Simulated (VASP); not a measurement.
Input of a VASP 6.6.1 run:

Contents of INCAR:

```
SYSTEM = TaSi6Ni8
ALGO     = Normal         ! electronic algorithm
EDIFF    = 1E-6           ! SCF threshold, eV
ENCUT    = 520            ! plane-wave cutoff, eV
GGA      = PS             ! functional
GGA_COMPAT= .FALSE.      
ISIF     = 2              ! what is computed and relaxed
ISMEAR   = 1              ! smearing method
LASPH    = .TRUE.         ! aspherical terms in the spheres
LCHARG   = .FALSE.        ! write CHGCAR
LREAL    = .FALSE.        ! projectors in reciprocal space
LWAVE    = .FALSE.        ! write WAVECAR
NBANDS   = 70             ! bands
NELM     = 120            ! most SCF steps
PREC     = Accurate       ! precision mode
SIGMA    = 0.1            ! smearing width, eV
```

File KPOINTS:

```
k-points
0
G
  4 4 4
  0 0 0
```

POSCAR

```
TaSi6Ni8
1.0
    0.0000000000      3.3970616600      5.5985036000
    5.1384092200      0.0000000000      5.5985036000
    5.1384092200      3.3970616600      0.0000000000
Si Ta Ni
6 1 8
Direct
    0.2719581700      0.3548864800      0.4860327700
    0.7608042000      0.8040742900      1.0255174300
    0.2535439300      0.1899126500     -0.0174069900
    0.7411948100      0.6381472300      0.5230429200
    0.6587251800      0.2396627400      0.0975400100
    0.3542671900      0.7545977400      0.9083501600
    0.0089413100      0.9950771000      0.5030552200
    0.2048583100      0.5148006500     -0.0096826900
    0.6959004300      0.9168701500      0.6059776400
    0.3213447200      0.0746722800      0.4024417900
    0.8082194800      0.4791172000      1.0169368500
    0.0171886100      0.7979443200      0.2235648300
    0.5749677400      0.2520266300      0.7376276500
    0.4392640300      0.7420297100      0.2688488700
    0.9976977200      0.1946707300      0.7858509000
```

Potentials or basis: VASP PAW PBE potentials, release 64 (Si, Ta_pv, Ni).

Command:

```console
$ cat potpaw_PBE.64/Si/POTCAR potpaw_PBE.64/Ta_pv/POTCAR potpaw_PBE.64/Ni/POTCAR > POTCAR
$ mpirun -np 1 vasp_std > vasp.out
```

What does it give for the largest force?

0.118 eV/Å.

What does it give for the band gap on the k mesh?

Zero (an odd number of electrons rules out a gap without spin polarisation).

Stress tensor (GPa, compression positive):
```
-9.25 -0.24  1.64
-0.24 -7.74  3.08
 1.64  3.08 -7.62
```

Caveat: the PAW data sets were made with another functional, which shifts forces and pressure a little; spin-orbit coupling is left out, which moves the levels of the heavy elements. Spin polarisation is off, so any magnetic state and its effect on volume and gap are missing.

Time and hardware: the PBEsol single point behind this (15 atoms in its input) took 31 min (wall time) on one MPI rank of AMD EPYC 7R13. The host was shared with other jobs, which can slow a run.
